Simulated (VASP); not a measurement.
Set up this calculation in VASP 6.6.1, as the native input.

| Property | Result |
| --- | --- |
| Task | single point |
| Functional | PBE |
| Potentials or basis | VASP PAW PBE potentials, release 64 (Zr_sv, O) |
| Cutoff | 600 eV |
| k mesh | 8 × 8 × 8 |
| Occupations | gaussian, width 0.02 eV |
| Spin | no spin polarisation |
| Hubbard terms | Zr d U = 2.0 eV |
| Dipole correction | no |
| Further INCAR settings | ALGO = Normal; EDIFF = 1e-06; NBANDS = 33 |

The structure of ZrO2 lies in POSCAR:

```
ZrO2
1.0
   -2.0486253360      2.0486253360      5.5206217580
    2.0486253360     -2.0486253360      5.5206217580
    2.0486253360      2.0486253360     -5.5206217580
Zr O
2 4
Direct
    0.0000000000      0.0000000000      0.0000000000
    0.7500000000      0.2500000000      0.5000000000
    0.8009046070      0.8009046070      0.0000000000
    0.1990953930      0.1990953930      0.0000000000
    0.9490953930      0.4490953930      0.5000000000
    0.5509046070      0.0509046070      0.5000000000
```

These files were run (other wordings do the same):

INCAR

```
SYSTEM = ZrO2
PREC = Accurate ; ENCUT = 600
EDIFF = 1E-6 ; ISMEAR = 0
SIGMA = 0.02 ; LREAL = .False.
LASPH = .True. ; NELM = 200
ALGO = Normal ; ISIF = 2
LWAVE = .False. ; LCHARG = .False.
LMAXMIX = 4 ; LDAU = .True.
LDAUTYPE = 2 ; LDAUL = 2 -1
LDAUU = 2 0 ; LDAUJ = 0 0
LDAUPRINT = 1 ; GGA = PE
NBANDS = 33 ; GGA_COMPAT = .False.
```

KPOINTS

```
Automatic mesh
0
Gamma
  8 8 8
  0 0 0
```

Potentials or basis: VASP PAW PBE potentials, release 64 (Zr_sv, O).

Command:

```console
$ cat potpaw_PBE.64/Zr_sv/POTCAR potpaw_PBE.64/O/POTCAR > POTCAR
$ mpirun -np 1 vasp_std > vasp.out
```

Results of the run:

```yaml
Pressure: -5.8 GPa
Largest_force: 0.031 eV/Å
Band_gap_on_the_k_mesh: 4.11 eV (least direct gap 4.29 eV)
```

Caveat: the cell stands under tension.

It took 3.3 min on 1 thread of Intel(R) Xeon(R) 6975P-C (Granite Rapids), on a shared host, peak memory 0.43 GiB.
